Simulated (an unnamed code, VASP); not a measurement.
**C in VASP and in the unnamed code**

```
C
1.0
     0.00000    1.90262    1.88937
     1.50532    0.00000    1.88937
     1.50532    1.90262    0.00000
C
2
Direct
  0.50000 0.50000 0.50000
  0.75000 0.75000 0.75000
```

Change from the starting cell: strain +e along x and -e along y -0.1125, strain +e along z and -e/2 along x and y +0.0700.

Alike in both runs: task single point; functional LDA; k mesh 12 × 12 × 12; occupations gaussian, width 0.05 eV; no spin polarisation.

|  | VASP | unnamed code |
| --- | --- | --- |
| version | VASP 6.6.1 | unnamed code |
| potentials or method | VASP PAW LDA potentials, release 64 (C), cutoff 520 eV | scalar-relativistic, plane waves, PAW |
| valence electrons in the cell | 8 | 8 |

|  | VASP | unnamed code | unnamed code less VASP |
| --- | --- | --- | --- |
| gap on the k mesh at the Fermi level (eV) | none | none | - |
| pressure (GPa) | 10.1 | 8.4 | -1.72 |
| traceless stress, the component that is largest in VASP (GPa) | 109.95 | 110.22 | +0.272 |

LDA's correlation is that of Perdew and Zunger in VASP and of Perdew and Wang (1992) in the unnamed code. A gap of «none» marks a metal or a gap that the smearing closes.

How long it took:

|  | VASP | unnamed code |
| --- | --- | --- |
| wall time | not given | 1.9 s |
| run on | 1 core | 1 thread |
| processor | Intel Xeon 8259CL | Arm Neoverse V2 |
| launch command | `mpirun -np 1 vasp_std > vasp.out` | `dft run input.yaml --threads 1 --pin off --max-ram 2048MiB --backend cpu --events-out ev --progress --plain --runs-dir out` |

Each run was timed once on a shared host, so it is rough. A run may also have computed things that aren't shown. The unnamed code was a development build. These times show the scale of the cost.
